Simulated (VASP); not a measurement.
# Ge (Fd-3m) in VASP: further runs

Ge is run at these levels: PBEsol; tasks: single point, relaxation of cell and atoms.

Everything below comes from runs of VASP 6.6.1. Logs are shortened: lines on timing, memory, paths and dates and some standing lists are left out, and cuts for length are marked.

### 1 The cell of the first run

The structure is cubic, space group Fd-3m (No. 227). The conventional cell has a = 5.676 Å, b = 5.676 Å, c = 5.676 Å, α = 90.00°, β = 90.00°, γ = 90.00°. Ge (site symmetry -43m) has 4 Ge at 2.46 Å within 3.2 Å.

### 2 Single point, PBEsol

Contents of INCAR:

```
PREC     = Accurate       # precision mode
ENCUT    = 520            # plane-wave cutoff, eV
EDIFF    = 1E-6           # SCF threshold, eV
ISMEAR   = 0              # smearing method
SIGMA    = 0.1            # smearing width, eV
LREAL    = F              # projectors in reciprocal space
LASPH    = T              # aspherical terms in the spheres
NELM     = 80             # most SCF steps
ALGO     = Normal         # electronic algorithm
ISIF     = 2              # what is computed and relaxed
LWAVE    = F              # write WAVECAR
LCHARG   = F              # write CHGCAR
GGA      = PS             # functional
NBANDS   = 21             # bands
```

Contents of KPOINTS:

```
regular mesh
0
Gamma
  12 12 12
```

Contents of POSCAR:

```
Ge
1.0
    0.0000000000      2.8378582441      2.8378582441
    2.8378582441      0.0000000000      2.8378582441
    2.8378582441      2.8378582441      0.0000000000
Ge
2
Direct
    0.0000000000      0.0000000000      0.0000000000
    0.2500000000      0.2500000000      0.2500000000
```

Potentials or basis: VASP PAW PBE potentials, release 64 (Ge_d).

Command:

```bash
$ cat potpaw_PBE.64/Ge_d/POTCAR > POTCAR
$ mpirun -np 1 vasp_std > vasp.out
```

OUTCAR:

```text
PREC = Accurate
   ENCUT = 520
   EDIFF = 1E-6
   ISMEAR = 0
   LREAL = F
   LASPH = T
   NELM = 80
   ISIF = 2
   GGA = PS

 ion  position               nearest neighbor table
   1  0.000  0.000  0.000-   2 2.46   2 2.46   2 2.46   2 2.46
   2  0.250  0.250  0.250-   1 2.46   1 2.46   1 2.46   1 2.46

  LATTYP: Found a face centered cubic cell.
 ALAT       =     5.6757164882

  Lattice vectors:

 A1 = (   0.0000000000,   2.8378582441,   2.8378582441)
 A2 = (   2.8378582441,   0.0000000000,   2.8378582441)
 A3 = (   2.8378582441,   2.8378582441,   0.0000000000)

Analysis of symmetry for initial positions (statically):
=====================================================================
 Subroutine PRICEL returns:
 Original cell was already a primitive cell.

 Routine SETGRP: Setting up the symmetry group for a
 face centered cubic supercell.

 Subroutine GETGRP returns: Found 48 space group operations
 (whereof 24 operations were pure point group operations)
 out of a pool of 48 trial point group operations.

The static configuration has the point symmetry T_d .
 The point group associated with its full space group is O_h .

Analysis of symmetry for dynamics (positions and initial velocities):
=====================================================================
 Subroutine PRICEL returns:
 Original cell was already a primitive cell.

 Routine SETGRP: Setting up the symmetry group for a
 face centered cubic supercell.

 Subroutine GETGRP returns: Found 48 space group operations
 (whereof 24 operations were pure point group operations)
 out of a pool of 48 trial point group operations.

The dynamic configuration has the point symmetry T_d .
 The point group associated with its full space group is O_h .

 Subroutine INISYM returns: Found 48 space group operations
 (whereof 24 operations are pure point group operations),
 and found     1 'primitive' translations

----------------------------------------------------------------------------------------

                                     Primitive cell

  volume of cell :      45.7090

  direct lattice vectors                    reciprocal lattice vectors
     0.000000000  2.837858244  2.837858244    -0.176189209  0.176189209  0.176189209
     2.837858244  0.000000000  2.837858244     0.176189209 -0.176189209  0.176189209
     2.837858244  2.837858244  0.000000000     0.176189209  0.176189209 -0.176189209

  length of vectors
     4.013337617  4.013337617  4.013337617     0.305168662  0.305168662  0.305168662

  position of ions in fractional coordinates (direct lattice)
     0.000000000  0.000000000  0.000000000
     0.250000000  0.250000000  0.250000000

  ion indices of the primitive-cell ions
   primitive index   ion index
                 1           1
                 2           2

----------------------------------------------------------------------------------------

 KPOINTS: regular mesh

Automatic generation of k-mesh.
 Grid dimensions read from file:
 generate k-points for:   12   12   12

 Generating k-lattice:

  Cartesian coordinates                     Fractional coordinates (reciprocal lattice)
    -0.014682434  0.014682434  0.014682434     0.083333333  0.000000000  0.000000000
     0.014682434 -0.014682434  0.014682434     0.000000000  0.083333333  0.000000000
     0.014682434  0.014682434 -0.014682434     0.000000000  0.000000000  0.083333333

  Length of vectors
     0.025430722  0.025430722  0.025430722

  Shift w.r.t. Gamma in fractional coordinates (k-lattice)
     0.000000000  0.000000000  0.000000000

 Subroutine IBZKPT returns following result:
 ===========================================

 Found     72 irreducible k-points:

 Following reciprocal coordinates:
            Coordinates               Weight
  0.000000  0.000000  0.000000      1.000000
  0.083333  0.000000  0.000000      8.000000
  0.166667  0.000000  0.000000      8.000000
  0.250000  0.000000  0.000000      8.000000
  0.333333  0.000000  0.000000      8.000000
  0.416667  0.000000  0.000000      8.000000
[... 16 lines left out ...]
  0.500000  0.166667  0.000000     24.000000
 -0.416667  0.166667  0.000000     24.000000
 [... further k-points ...]
   k-points           NKPTS =     72   k-points in BZ     NKDIM =     72   number of bands    NBANDS=     21
   number of dos      NEDOS =    301   number of ions     NIONS =      2
   total plane-waves  NPLWV =  27000
   dimension x,y,z NGX =    30 NGY =   30 NGZ =   30
   dimension x,y,z NGXF=    60 NGYF=   60 NGZF=   60
   ions per type =               2
   NGX,Y,Z   is equivalent  to a cutoff of  12.43, 12.43, 12.43 a.u.
   NGXF,Y,Z  is equivalent  to a cutoff of  24.85, 24.85, 24.85 a.u.
 SYSTEM =  unknown system
   PREC   = accura    normal or accurate (medium, high low for compatibility)
   ISTART =      0    job   : 0-new  1-cont  2-samecut
   ICHARG =      2    charge: 1-file 2-atom 10-const
   ISPIN  =      1    spin polarized calculation?
   LNONCOLLINEAR =      F non collinear calculations
   LSORBIT =      F    spin-orbit coupling
   LASPH  =      T    aspherical Exc in radial PAW
   ENCUT  =  520.0 eV  38.22 Ry    6.18 a.u.   7.46  7.46  7.46*2*pi/ulx,y,z
   NELM   =     80;   NELMIN=  2; NELMDL= -5     # of ELM steps
   EDIFF  = 0.1E-05   stopping-criterion for ELM
   LREAL  =      F    real-space projection
   EDIFFG = 0.1E-04   stopping-criterion for IOM
   NSW    =      0    number of steps for IOM
   IBRION =     -1    ionic relax: 0-MD 1-quasi-New 2-CG
   NFREE  =      0    steps in history (QN), initial steepest desc. (CG)
   ISIF   =      2    stress and relaxation
   ISYM   =      2    0-nonsym 1-usesym 2-fastsym
   POTIM  = 0.5000    time-step for ionic-motion
   TEBEG  =    0.0;   TEEND  =   0.0 temperature during run
   PSTRESS=    0.0 pullay stress
   NELECT =      28.0000    total number of electrons
   NUPDOWN=      -1.0000    fix difference up-down
   EMIN   =  10.00;   EMAX   =-10.00  energy-range for DOS
   EFERMI =   0.00;   METHOD = LEGACY
   ISMEAR =     0;   SIGMA  =   0.10  broadening in eV -4-tet -1-fermi 0-gaus
   EFERMI_NEDOS =   21; number of points for ismear=-14 and -15
   IALGO  =     38    algorithm
   IMIX   =      4    mixing-type and parameters
     AMIX     =   0.40;   BMIX     =  1.00
     AMIX_MAG =   1.60;   BMIX_MAG =  1.00
  volume/ion in A,a.u.               =      22.85       154.23
  Fermi-wavevector in a.u.,A,eV,Ry     =   1.390359  2.627397 26.301380  1.933097
  Thomas-Fermi vector in A             =   2.514301
   LORBIT       =      0    0 simple, 1 ext, 2 COOP (PROOUT), +10 PAW based schemes
   GGA     = PS    functional components
   LHFCALC =     F    Hartree Fock is set to
   AEXX    =    0.0000 exact exchange contribution
   IVDW    =     0    specifies the selected vdW correction
   LEPSILON=     F    determine dielectric tensor
   LRPA    =     F    only Hartree local field effects (RPA)
 non-spin polarized calculation
 Gauss-broadening in eV      SIGMA  =   0.10
  energy-cutoff  :      520.00
  volume of cell :       45.71
 maximum number of plane-waves:      1248
 NGX is ok and might be reduce to    30
   NGX = 15   NGY = 15   NGZ = 15

 number of electron      28.0000014 magnetization

 Free energy of the ion-electron system (eV)
  ---------------------------------------------------
  ext. energy  EPLUGINS =         0.00000000
  ---------------------------------------------------
  free energy    TOTEN  =        -9.87378375 eV

  energy without entropy =       -9.87353211  energy(sigma->0) =       -9.87365793

 E-fermi :   4.7783     XC(G=0): -10.0840

 val. band max:        4.7694927204   @ k =   0.0000   0.0000   0.0000
 cond. band min:       4.8634032760   @ k =   0.5000   0.0000   0.0000
 fundamental gap:      0.0939105556
 Fermi energy:         4.7782851561

 k-point     1 :       0.0000    0.0000    0.0000
  band No.  band energies     occupation
      1     -19.9793      2.00000
      2     -19.9793      2.00000
      3     -19.9793      2.00000
      4     -19.9435      2.00000
      5     -19.9435      2.00000
      6     -19.7364      2.00000
[... 13 lines left out ...]
     20      14.2243      0.00000
     21      14.2243      0.00000

 k-point     2 :       0.0833    0.0000    0.0000
  band No.  band energies     occupation
      1     -19.9835      2.00000
      2     -19.9835      2.00000
      3     -19.9782      2.00000
      4     -19.9378      2.00000
      5     -19.9378      2.00000
      6     -19.7432      2.00000
[... 13 lines left out ...]
     20      13.6292      0.00000
     21      13.6292      0.00000

 k-point     3 :       0.1667    0.0000    0.0000
  band No.  band energies     occupation
      1     -19.9909      2.00000
      2     -19.9909      2.00000
      3     -19.9751      2.00000
      4     -19.9264      2.00000
      5     -19.9264      2.00000
      6     -19.7533      2.00000
[... 13 lines left out ...]
     20      13.0608      0.00000
     21      13.0608      0.00000

 k-point     4 :       0.2500    0.0000    0.0000
  band No.  band energies     occupation
      1     -19.9971      2.00000
      2     -19.9971      2.00000
      3     -19.9707      2.00000
      4     -19.9155      2.00000
      5     -19.9155      2.00000
      6     -19.7619      2.00000
[... 13 lines left out ...]
     20      13.0371      0.00000
     21      13.0371      0.00000

 k-point     5 :       0.3333    0.0000    0.0000
  band No.  band energies     occupation
      1     -20.0010      2.00000
      2     -20.0010      2.00000
      3     -19.9664      2.00000
      4     -19.9076      2.00000
      5     -19.9076      2.00000
      6     -19.7674      2.00000
[... 13 lines left out ...]
     20      13.6741      0.00000
     21      13.6741      0.00000
[... 382 lines left out ...]
     20      14.3294      0.00000
     21      14.9930      0.00000

 k-point    22 :       0.4167    0.1667    0.0000
  band No.  band energies     occupation
      1     -20.0157      2.00000
      2     -20.0033      2.00000
      3     -19.9562      2.00000
      4     -19.8978      2.00000
      5     -19.8775      2.00000
      6     -19.8132      2.00000
[... 13 lines left out ...]
     20      14.8584      0.00000
     21      15.8559      0.00000

 k-point    23 :       0.5000    0.1667    0.0000
  band No.  band energies     occupation
      1     -20.0196      2.00000
      2     -20.0067      2.00000
      3     -19.9455      2.00000
      4     -19.8892      2.00000
      5     -19.8810      2.00000
      6     -19.8064      2.00000
[... 13 lines left out ...]
     20      15.6238      0.00000
     21      15.9130      0.00000

 k-point    24 :      -0.4167    0.1667    0.0000
  band No.  band energies     occupation
      1     -20.0198      2.00000
      2     -20.0092      2.00000
      3     -19.9399      2.00000
      4     -19.8901      2.00000
      5     -19.8829      2.00000
      6     -19.7931      2.00000
[... 13 lines left out ...]
     20      14.3696      0.00000
     21      14.9444      0.00000

 [... further k-points ...]

------------------------ aborting loop because EDIFF is reached ----------------------------------------

  FORCE on cell =-STRESS in cart. coord.  units (eV):
  Direction    XX          YY          ZZ          XY          YZ          ZX
  --------------------------------------------------------------------------------------
  -------------------------------------------------------------------------------------
  Total       -0.1163369     -0.1163369     -0.1163369      0.0000000      0.0000000     -0.0000000
  in kB       -4.0777998     -4.0777998     -4.0777998      0.0000000      0.0000000     -0.0000000
  external PRESSURE =      -4.0777998 kB  Pullay stress =       0.0000000 kB

 VOLUME and BASIS-vectors are now :
 -----------------------------------------------------------------------------
  energy-cutoff  :      520.00
  volume of cell :       45.71
      direct lattice vectors                 reciprocal lattice vectors
     0.000000000  2.837858244  2.837858244    -0.176189209  0.176189209  0.176189209
     2.837858244  0.000000000  2.837858244     0.176189209 -0.176189209  0.176189209
     2.837858244  2.837858244  0.000000000     0.176189209  0.176189209 -0.176189209

 POSITION                                       TOTAL-FORCE (eV/Angst)
 -----------------------------------------------------------------------------------
      0.00000      0.00000      0.00000        -0.000000      0.000000     -0.000000
      1.41893      1.41893      1.41893         0.000000     -0.000000      0.000000
 -----------------------------------------------------------------------------------
    total drift:                                0.000000     -0.000000      0.000000

  FREE ENERGIE OF THE ION-ELECTRON SYSTEM (eV)
  ---------------------------------------------------
  free  energy   TOTEN  =        -9.8737837460 eV

  energy  without entropy=       -9.8735321110  energy(sigma->0) =       -9.87365793
```

Run time: 44 s. Hardware: 1 thread of Intel Xeon Platinum 8375C at 2.90GHz (Ice Lake), shared host; peak memory 0.2 GiB.

What came out:

| Property | Result |
| --- | --- |
| Free energy | -9.8738 eV |
| Pressure | -0.4 GPa |
| Band gap on the k mesh | zero (filled and empty bands touch) |

Levels at points of the mesh, in eV from the Fermi level:
```csv
k point,band 10,band 11,band 12,band 13,band 14,band 15,band 16,band 17,band 18,band 19
"(0.00, 0.00, 0.00)",-24.50,-12.73,-0.10,-0.01,-0.01,-0.01,2.52,2.52,2.52,6.19
"(0.50, 0.00, 0.00)",-24.47,-10.66,-7.59,-1.40,-1.40,0.09,3.70,3.70,6.95,10.36
"(0.50, 0.50, 0.00)",-24.46,-8.87,-8.87,-3.06,-3.06,0.67,0.67,9.40,9.40,11.41
```

Caveat: the PAW data sets were made with another functional, which shifts forces and pressure a little.

### 3 Relaxation of cell and atoms, PBEsol

This run uses another cell than the first one, of 26.38 Å³/atom, 1.154 times its volume.

Contents of INCAR:

```
PREC = Accurate
ENCUT = 600
EDIFF = 1E-6
ISMEAR = 0
SIGMA = 0.1
LREAL = False
LASPH = True
NELM = 80
ALGO = Normal
ISIF = 3
LWAVE = False
LCHARG = False
GGA = PS
IBRION = 2
NSW = 100
EDIFFG = -0.005
```

KPOINTS is that of step 2.

Contents of POSCAR:

```
Ge
1.0
    0.0000000000      2.9768227600      2.9768227600
    2.9768227600      0.0000000000      2.9768227600
    2.9768227600      2.9768227600      0.0000000000
Ge
2
Direct
    0.0000000000      0.0000000000      0.0000000000
    0.2500000000      0.2500000000      0.2500000000
```

Potentials or basis: VASP PAW PBE potentials, release 64 (Ge_d).

Command:

```bash
$ cat potpaw_PBE.64/Ge_d/POTCAR > POTCAR
$ mpirun -np 1 vasp_std > vasp.out
```

It took 7.4 min on 1 thread of Intel Xeon Platinum 8375C at 2.90GHz (Ice Lake), shared host; peak memory 0.26 GiB.

Results (log left out):

```yaml
Free_energy: -9.8754 eV
Relaxed_volume: 22.84 Å³/atom
Relaxed_cell: a = 4.013 Å, b = 4.013 Å, c = 4.013 Å, α = 60.00°, β = 60.00°, γ = 60.00°
Space_group_after_relaxing_to_0.05_Å: Fd-3m (No. 227)
Energy_gained_by_relaxing: 87.2 meV/atom
Ionic_steps: 21
Pressure_after_relaxing: 0.0 GPa
Band_gap_on_the_k_mesh: zero (filled and empty bands touch)
```

The path:
| step | energy change (eV) | largest force (eV/Å) | pressure (GPa) | volume (Å³) |
| --- | --- | --- | --- | --- |
| 1 | 0.0000 | 0.0000 | -6.83 | 52.76 |
| 2 | -0.1693 | 0.0000 | 1.65 | 44.63 |
| 3 | -0.1744 | 0.0000 | 0.18 | 45.66 |
| 4 | -0.1743 | 0.0000 | -0.22 | 45.81 |
| 5 | -0.1743 | 0.0000 | -0.18 | 45.80 |
| 6 | -0.1743 | 0.0000 | -0.30 | 45.78 |
| 7 | -0.1743 | 0.0000 | -0.20 | 45.78 |
| 8 | -0.1743 | 0.0000 | -0.19 | 45.78 |
| 9 | -0.1743 | 0.0000 | -0.19 | 45.78 |
| 10 | -0.1743 | 0.0000 | -0.20 | 45.78 |
| 11 | -0.1743 | 0.0000 | -0.07 | 45.78 |
| 12 | -0.1743 | 0.0000 | -0.14 | 45.77 |
| 13 | -0.1743 | 0.0000 | -0.23 | 45.76 |
| 14 | -0.1743 | 0.0000 | -0.27 | 45.73 |
| 15 | -0.1744 | 0.0000 | 0.04 | 45.68 |
| 16 | -0.1744 | 0.0000 | -0.09 | 45.69 |
| 17 | -0.1744 | 0.0000 | 0.12 | 45.68 |
| 18 | -0.1744 | 0.0000 | 0.06 | 45.69 |
| 19 | -0.1744 | 0.0000 | -0.18 | 45.69 |
| 20 | -0.1744 | 0.0000 | 0.06 | 45.69 |
| 21 | -0.1744 | 0.0000 | -0.01 | 45.69 |

Final structure:
```
Ge
1.0
     0.00000    2.83743    2.83743
     2.83743    0.00000    2.83743
     2.83743    2.83743    0.00000
Ge
2
Direct
  0.00000 0.00000 0.00000
  0.25000 0.25000 0.25000
```

Levels at points of the mesh, in eV from the Fermi level:
| k point | band 11 | band 12 | band 13 | band 14 | band 15 | band 16 | band 17 | band 18 |
| --- | --- | --- | --- | --- | --- | --- | --- | --- |
| (0.00, 0.00, 0.00) | -12.74 | -0.10 | -0.01 | -0.01 | -0.01 | 2.52 | 2.52 | 2.52 |
| (0.50, 0.00, 0.00) | -10.66 | -7.59 | -1.40 | -1.40 | 0.09 | 3.70 | 3.70 | 6.95 |
| (0.50, 0.50, 0.00) | -8.88 | -8.88 | -3.07 | -3.07 | 0.67 | 0.67 | 9.41 | 9.41 |

Caveat: the PAW data sets were made with another functional, which shifts forces and pressure a little.
